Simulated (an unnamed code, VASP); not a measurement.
## One calculation of AgI, two programs

```
Ag I
1.0
     4.65028    0.00000    0.00000
    -2.32514    4.02726    0.00000
     0.00000    0.00000    7.28294
Ag I
2 2
Direct
  0.66667 0.33333 0.62166
  0.33333 0.66667 0.12166
  0.66667 0.33333 0.00834
  0.33333 0.66667 0.50834
```

Change from the starting cell: film at in-plane strain +0.02.

Alike in both runs: task single point; functional PBEsol; k mesh 6 × 6 × 4; non-collinear spin, spin-orbit coupling.

```csv
,VASP,unnamed code
version,VASP 6.6.1,unnamed code
potentials or method,"VASP PAW PBE potentials, release 64 (Ag, I), cutoff 500 eV",all-electron LAPW
occupations,"gaussian, width 0.01 eV",fixed
```

VASP gave:

* pressure (GPa): -0.6
* traceless stress, the component that is largest in VASP (GPa): 0.55

Which values does the unnamed code return?

Pressure (GPa): -0.5; traceless stress, the component that is largest in VASP (GPa): 0.55.

VASP's potentials were made for PBE, not for PBEsol. The unnamed code ran all-electron here, and VASP with PAW potentials.

Run times:

|  | VASP | unnamed code |
| --- | --- | --- |
| wall time | not given | 240 s |
| run on | 1 core | 1 thread |
| processor | virtual AMD Turin | Intel Xeon 6975P-C (Granite Rapids) |
| launch command | `mpirun -np 1 vasp_ncl > vasp.out` | `dft run input.yaml --threads 1 --pin off --max-ram 3072MiB --backend cpu --events-out ev --progress --plain --runs-dir out` |

Each run was timed once on a shared host, so it is rough. A run may also have computed things that aren't shown. The unnamed code was a development build. These times show the scale of the cost.
